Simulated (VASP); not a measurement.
Here is a VASP 6.6.1 calculation.

The input INCAR:

```
ALGO = Normal ; EDIFF = 1E-6
ENCUT = 600 ; GGA = PE
GGA_COMPAT = F ; ISIF = 2
ISMEAR = 0 ; LASPH = T
LCHARG = F ; LREAL = F
LWAVE = F ; NBANDS = 25
NELM = 120 ; PREC = Accurate
SIGMA = 0.2
```

KPOINTS

```
k-points
0
Gamma
  4 4 2
```

The input POSCAR:

```
Sb2O
1.0
    4.1716658790      0.0000000000      0.0000000000
    0.0000000000      4.1716658790      0.0000000000
    0.0000000000      0.0000000000      7.5961121058
Sb O
4 2
Direct
    0.5000000000      0.0000000000      0.1435831044
    0.0000000000      0.5000000000      0.8564168956
    0.5000000000      0.5000000000      0.5000000000
    0.0000000000      0.0000000000      0.5000000000
    0.0000000000      0.0000000000      0.0000000000
    0.5000000000      0.5000000000      0.0000000000
```

Potentials or basis: VASP PAW PBE potentials, release 64 (Sb, O).

The run is started by

```sh
$ cat potpaw_PBE.64/Sb/POTCAR potpaw_PBE.64/O/POTCAR > POTCAR
$ mpirun -np 1 vasp_std > vasp.out
```

Task: Predict the largest force.

Result: 0.038 eV/Å.

Task: Predict the band gap on the k mesh.

Result: 0.12 eV (least direct gap 0.48 eV).

Task: Predict the pressure.

Result: -0.2 GPa.

Forces on the atoms (eV/Å):
```
Sb   0.000  0.000 -0.038
Sb   0.000  0.000  0.038
Sb   0.000  0.000  0.000
Sb   0.000  0.000  0.000
O    0.000  0.000  0.000
O    0.000  0.000  0.000
```

Caveat: the smearing spreads over this small gap; spin-orbit coupling is left out, which moves the levels of the heavy elements. A k mesh can miss the band edges.

The PBE single point behind this (6 atoms in its input) took 48 s on one MPI rank of Intel Xeon 8481C. The host was shared with other jobs.
